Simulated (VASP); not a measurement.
Wanted: the native input for a VASP 6.6.1 run.

```yaml
Task: single point
Functional: r2SCAN
Potentials_or_basis: VASP PAW PBE potentials, release 64 (Ga_d, P, In_d)
Cutoff: 520 eV
k_mesh: 6 × 6 × 6
Occupations: gaussian, width 0.01 eV
Spin: no spin polarisation
Dipole_correction: no
Further_INCAR_settings: ALGO = Normal; EDIFF = 1e-06; NBANDS = 46
```

The system is In3GaP4.

```xyz
8
Lattice="-2.8968 2.8968 5.7840 2.8968 -2.8968 5.7840 2.8968 2.8968 -5.7840" Properties=species:S:1:pos:R:3 pbc="T T T"
Ga    0.0000    0.0000    0.0000
P     1.3692    1.3692    1.3831
P     1.5276   -1.5276    4.4010
P     1.5276    1.5276    7.1671
P    -1.5276    1.5276    4.4010
In    0.0000    2.8968    2.8920
In    0.0000    0.0000    5.7840
In    2.8968    0.0000    2.8920
```

These files were run (other wordings do the same):

POSCAR

```
In3GaP4
1.0
   -2.8968491875      2.8968491875      5.7840335682
    2.8968491875     -2.8968491875      5.7840335682
    2.8968491875      2.8968491875     -5.7840335682
Ga P In
1 4 3
Direct
    0.0000000000      0.0000000000      0.0000000000
    0.3558855513      0.3558855513      0.4726534091
    0.1167678578      0.6441144487      0.0000000000
    0.8832321422      0.8832321422      0.5273465909
    0.6441144487      0.1167678578      0.0000000000
    0.7500000000      0.2500000000      0.5000000000
    0.5000000000      0.5000000000      0.0000000000
    0.2500000000      0.7500000000      0.5000000000
```

INCAR.step1

```
SYSTEM = In3GaP4
ALGO     = Normal         ! electronic algorithm
EDIFF    = 1E-4           ! SCF threshold, eV
ENCUT    = 520            ! plane-wave cutoff, eV
GGA      = PE             ! functional
ISMEAR   = 0              ! smearing method
LASPH    = .True.         ! aspherical terms in the spheres
LCHARG   = .False.        ! write CHGCAR
LREAL    = .False.        ! projectors in reciprocal space
LWAVE    = .True.         ! write WAVECAR
NBANDS   = 46             ! bands
NELM     = 60             ! most SCF steps
PREC     = Accurate       ! precision mode
SIGMA    = 0.01           ! smearing width, eV
```

INCAR.step2

```
SYSTEM = In3GaP4
ALGO     = Normal         ! electronic algorithm
EDIFF    = 1E-6           ! SCF threshold, eV
ENCUT    = 520            ! plane-wave cutoff, eV
ISIF     = 2              ! what is computed and relaxed
ISMEAR   = 0              ! smearing method
ISTART   = 1            
LASPH    = .True.         ! aspherical terms in the spheres
LCHARG   = .False.        ! write CHGCAR
LMIXTAU  = .True.       
LREAL    = .False.        ! projectors in reciprocal space
LWAVE    = .False.        ! write WAVECAR
METAGGA  = R2SCAN         ! meta-GGA
NBANDS   = 46             ! bands
NELM     = 60             ! most SCF steps
PREC     = Accurate       ! precision mode
SIGMA    = 0.01           ! smearing width, eV
```

KPOINTS

```
k-points
0
Gamma
  6 6 6
  0 0 0
```

Potentials or basis: VASP PAW PBE potentials, release 64 (Ga_d, P, In_d).

Launch:

```bash
$ cat potpaw_PBE.64/Ga_d/POTCAR potpaw_PBE.64/P/POTCAR potpaw_PBE.64/In_d/POTCAR > POTCAR
$ cp INCAR.step1 INCAR
$ mpirun -np 1 vasp_std > vasp.out
$ cp INCAR.step2 INCAR
$ mpirun -np 1 vasp_std > vasp.out
```

Results of the run:

| Property | Result |
| --- | --- |
| Pressure | -0.1 GPa |
| Largest force | 0.006 eV/Å |
| Band gap on the k mesh | 1.25 eV |

Caveat: the PAW data sets were made with another functional, which shifts forces and pressure a little; spin-orbit coupling is left out, which moves the levels of the heavy elements.

It took 54 min on 1 thread of Oxide Virtual Turin-like Processor (shared host), peak memory 0.55 GiB.
